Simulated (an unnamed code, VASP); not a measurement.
SiO2: VASP beside the unnamed code

```
Si O
1.0
     4.23612    0.00000    0.00000
     0.00000    4.40556    0.00000
     0.00000    0.00000    2.69048
Si O
2 4
Cartesian
  2.1181 2.2028 1.3452
  0.0000 0.0000 0.0000
  2.9357 3.0531 0.0000
  0.8176 3.5552 1.3452
  1.3004 1.3524 0.0000
  3.4185 0.8503 1.3452
```

Change from the starting cell: strain +0.0400 x Voigt [0, 1, 0, 0, 0, 0], atoms carried along.

Alike in both runs: task single point; functional PBE; k mesh 6 × 6 × 8; occupations gaussian, width 0.05 eV; no spin polarisation.

|  | VASP | unnamed code |
| --- | --- | --- |
| version | VASP 6.6.1 | unnamed code |
| potentials or method | VASP PAW PBE potentials, release 64 (Si, O) | scalar-relativistic, plane waves, PAW |
| plane-wave cutoff (eV) | 520 | 420 |
| valence electrons in the cell | 32 | 32 |

```csv
,VASP,unnamed code,unnamed code less VASP
gap on the k mesh at the Fermi level (eV),4.41,4.43,+0.019
least direct gap on the mesh (eV),4.41,4.43,+0.019
pressure (GPa),-9.7,-9.8,-0.12
"traceless stress, the component that is largest in VASP (GPa)",-8.19,-7.97,+0.221
rms of the force components (eV/Å),0.212,0.221,+0.0093
```

Atom by atom the forces differ by 0.010 eV/Å (rms over components).

Run times:

|  | VASP | unnamed code |
| --- | --- | --- |
| wall time | not given | 14 s |
| run on | 1 core | 1 thread |
| processor | Intel Xeon Platinum 8259CL (Skylake/Cascade Lake) | AMD EPYC 7571 |
| launch command | `mpirun -np 1 vasp_std > vasp.out` | `dft run input.yaml --threads 1 --pin off --max-ram 2560MiB --backend cpu --events-out ev --progress --plain --runs-dir out` |

Each run was timed once on a host shared with other jobs, which can slow it. A time includes anything else that the run computed. The unnamed code was a development build. These times show the scale of the cost.
